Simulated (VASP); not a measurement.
Write the native input for VASP 6.6.1 that does the following.

```yaml
Task: single point
Functional: PBEsol-based screened hybrid with 25 % exact exchange
Potentials_or_basis: VASP PAW PBE potentials, release 64 (Pb_d, Te)
Cutoff: 520 eV
k_mesh: 4 × 4 × 4
Occupations: fermi-dirac, width 0.05 eV
Spin: no spin polarisation
Dipole_correction: no
Grid_for_exact_exchange_PRECFOCK: Normal
Share_of_exact_exchange: 0.25
Further_INCAR_settings: ALGO = Normal; EDIFF = 1e-07; NBANDS = 17
Screening_parameter: 0.207 1/Å
```

The system is TePb.

```
Pb Te
1.0
     3.94271    0.00000    0.00000
     0.00000    3.94271    0.00000
     0.00000    0.00000    3.94271
Pb Te
1 1
Direct
  0.00000 0.00000 0.00000
  0.50000 0.50000 0.50000
```

One way to write it, as run:

POSCAR

```
TePb
1.0
    3.9427090506      0.0000000000      0.0000000000
    0.0000000000      3.9427090506      0.0000000000
    0.0000000000      0.0000000000      3.9427090506
Pb Te
1 1
Direct
    0.0000000000      0.0000000000      0.0000000000
    0.5000000000      0.5000000000      0.5000000000
```

INCAR.step1

```
SYSTEM = TePb
PREC = Accurate ; ENCUT = 520
EDIFF = 1E-5 ; ISMEAR = -1
SIGMA = 0.05 ; LREAL = .False.
LASPH = .True. ; NELM = 60
ALGO = Normal ; ISIF = 2
LWAVE = .True. ; LCHARG = .False.
GGA = PE ; NBANDS = 17
```

INCAR.step2

```
SYSTEM = TePb
PREC = Accurate ; ENCUT = 520
EDIFF = 1E-7 ; ISMEAR = -1
SIGMA = 0.05 ; LREAL = .False.
LASPH = .True. ; NELM = 60
ALGO = Normal ; ISIF = 2
LWAVE = .False. ; LCHARG = .False.
GGA = PS ; LHFCALC = .True.
AEXX = 0.25 ; HFSCREEN = 0.207
PRECFOCK = Normal ; ISTART = 1
NBANDS = 17
```

KPOINTS

```
Automatic mesh
0
Gamma
  4 4 4
  0 0 0
```

Potentials or basis: VASP PAW PBE potentials, release 64 (Pb_d, Te).

The run is started by

```bash
$ cat potpaw_PBE.64/Pb_d/POTCAR potpaw_PBE.64/Te/POTCAR > POTCAR
$ cp INCAR.step1 INCAR
$ mpirun -np 1 vasp_std > vasp.out
$ cp INCAR.step2 INCAR
$ mpirun -np 1 vasp_std > vasp.out
```

Results of the run:

```
Pressure               : -0.2 GPa
Band gap on the k mesh : zero (bands 10 and 11 overlap by 1.41 eV)
```

Caveat: the k points lie up to 0.40 Å⁻¹ apart, too coarse for converged energies and pressures of a metal; the PAW data sets were made with another functional, which shifts forces and pressure a little; spin-orbit coupling is left out, which moves the levels of the heavy elements.

Run time: 6.3 min on 1 thread of Intel(R) Xeon(R) 6975P-C (Granite Rapids), with other jobs on the host, peak memory 0.28 GiB.
